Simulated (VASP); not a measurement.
Wanted: the native input for a VASP 6.6.1 run.

| Item | Value |
| --- | --- |
| Task | single point |
| Functional | PBEsol |
| Potentials or basis | VASP PAW PBE potentials, release 64 (Ni) |
| Cutoff | 600 eV |
| k mesh | 15 × 15 × 15 |
| Occupations | fermi-dirac, width 0.1 eV |
| Spin | no spin polarisation |
| Dipole correction | no |
| Further INCAR settings | ALGO = Normal; EDIFF = 1e-06; NBANDS = 11 |

The structure of Ni lies in POSCAR:

```
Ni
1.0
    2.2559604942      0.0000000000      0.0000000000
    0.0000000000      2.2559604942      0.0000000000
    0.0000000000      0.0000000000      2.2559604942
Ni
1
Direct
    0.0000000000      0.0000000000      0.0000000000
```

This isn't the form of Ni at room conditions, which is fcc.

These files were run (other wordings do the same):

INCAR

```
PREC     = Accurate       # precision mode
ENCUT    = 600            # plane-wave cutoff, eV
EDIFF    = 1E-6           # SCF threshold, eV
ISMEAR   = -1             # smearing method
SIGMA    = 0.1            # smearing width, eV
LREAL    = F              # projectors in reciprocal space
LASPH    = T              # aspherical terms in the spheres
NELM     = 120            # most SCF steps
ALGO     = Normal         # electronic algorithm
ISIF     = 2              # what is computed and relaxed
LWAVE    = F              # write WAVECAR
LCHARG   = T              # write CHGCAR
GGA      = PS             # functional
LELF     = T              # ELF
LVHAR    = T            
NBANDS   = 11             # bands
GGA_COMPAT= F
```

KPOINTS

```
Automatic mesh
0
Gamma
  15 15 15
```

Potentials or basis: VASP PAW PBE potentials, release 64 (Ni).

The run is started by

```bash
$ cat potpaw_PBE.64/Ni/POTCAR > POTCAR
$ mpirun -np 1 vasp_std > vasp.out
```

It gave:

```json
{"Pressure": "7.3 GPa", "Band gap on the k mesh": "zero (bands 5 and 6 overlap by 1.31 eV)"}
```

Caveat: the cell stands under pressure; the PAW data sets were made with another functional, which shifts forces and pressure a little; the run has no spin polarisation.

It took 8.1 s on 1 thread of Intel(R) Xeon(R) Processor (Emerald Rapids) (shared host), peak memory 0.13 GiB.
